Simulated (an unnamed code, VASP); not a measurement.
**SiPbO2: VASP beside the unnamed code**

```
Si Pb O
1.0
     2.89693    0.00000    0.00000
    -1.44847    2.50882    0.00000
     0.00000    0.00000   21.99056
Si Pb O
2 2 4
Direct
  0.66667 0.33333 0.08802
  0.33333 0.66667 0.58802
  0.66667 0.33333 0.33823
  0.33333 0.66667 0.83823
  0.33333 0.66667 0.12728
  0.00000 0.00000 0.04876
  0.66667 0.33333 0.62728
  0.00000 0.00000 0.54876
```

Alike in both runs: functional PBE; k mesh 12 × 12 × 2; occupations gaussian, width 0.1 eV; no spin polarisation.

The unnamed code relaxed the structure, and its values are those at the end. VASP's run is a single point on that final structure, the one shown.

|  | VASP | unnamed code |
| --- | --- | --- |
| version | VASP 6.6.1 | unnamed code |
| potentials or method | VASP PAW PBE potentials, release 64 (Si, Pb_d, O) | scalar-relativistic, plane waves, PAW |
| plane-wave cutoff (eV) | 520 | 420 |
| valence electrons in the cell | 60 | 60 |

The unnamed code gave:

```
gap on the k mesh at the Fermi level (eV) : none
pressure (GPa)                            : 0.0
rms of the force components (eV/Å)        : 0.000
```

Q: Which values does VASP return?

A: gap on the k mesh at the Fermi level (eV): none; pressure (GPa): 0.1; rms of the force components (eV/Å): 0.004.

A gap of «none» marks a metal or a gap that the smearing closes. The functional is the same, so the differences come from potentials, cutoffs and numerics.

Spin-orbit coupling is off throughout.

Run times:

|  | VASP | unnamed code |
| --- | --- | --- |
| wall time | not given | 12 min |
| run on | 1 core | 1 thread |
| processor | Intel Xeon Platinum 8259CL (Skylake/Cascade Lake) | AMD EPYC (Zen 3) |
| launch command | `mpirun -np 1 vasp_std > vasp.out` | `dft run input.yaml --threads 1 --pin off --max-ram 2560MiB --backend cpu --events-out ev --progress --plain --runs-dir out` |

Each run was timed once on a host shared with other jobs, which can slow it. The unnamed code's time covers its whole relaxation, of 14 steps. The unnamed code was a development build.
